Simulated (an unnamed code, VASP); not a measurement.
# One calculation of Ir3Ru2, two programs

```
Ru Ir
1.0
     2.73984    0.00000    0.00000
    -1.36992    2.37277    0.00000
     0.00000    0.00000   21.87562
Ru Ir
4 6
Cartesian
  1.3699 0.7909 2.1830
  1.3699 0.7909 6.5338
  1.3699 0.7909 15.3418
  1.3699 0.7909 19.6926
  0.0000 1.5818 0.0000
  0.0000 1.5818 4.3574
  0.0000 1.5818 8.6882
  0.0000 1.5818 13.1874
  0.0000 1.5818 17.5182
  1.3699 0.7909 10.9378
```

Alike in both runs: functional PBE; k mesh 18 × 18 × 2; occupations gaussian, width 0.1 eV; no spin polarisation.

The unnamed code relaxed the structure, and its values are those at the end. VASP's run is a single point on that final structure, the one shown.

```csv
,VASP,unnamed code
version,VASP 6.6.1,unnamed code
potentials or method,"VASP PAW PBE potentials, release 64 (Ru_pv, Ir)","scalar-relativistic, plane waves, PAW"
plane-wave cutoff (eV),520,420
valence electrons in the cell,110,166
```

The unnamed code gave:

| Quantity | Value |
| --- | --- |
| gap on the k mesh at the Fermi level (eV) | none |
| pressure (GPa) | 0.0 |
| rms of the force components (eV/Å) | 0.001 |

Problem. Estimate VASP's values.

Solution. gap on the k mesh at the Fermi level (eV): none; pressure (GPa): 0.3; rms of the force components (eV/Å): 0.006.

A gap of «none» marks a metal or a gap that the smearing closes. VASP's potentials hold 110 valence electrons a cell and the unnamed code's 166, so a difference there can come from the potentials and not from the codes.

Neither program's run includes spin-orbit coupling.

Cost of the runs:

|  | unnamed code | VASP |
| --- | --- | --- |
| wall time | 53 s | not given |
| run on | 4 threads | 1 core |
| processor | Intel Xeon Platinum 8259CL (Skylake/Cascade Lake) | Intel Xeon 8259CL |
| launch command | `dft run input.yaml --threads 4 --pin off --max-ram 8192MiB --backend cpu --events-out ev --progress --plain --runs-dir out` | `mpirun -np 1 vasp_std > vasp.out` |

Each run was timed once on a shared host, so it is rough. The unnamed code's time covers its whole relaxation, of 2 steps. The unnamed code was a development build. These times show the scale of the cost.
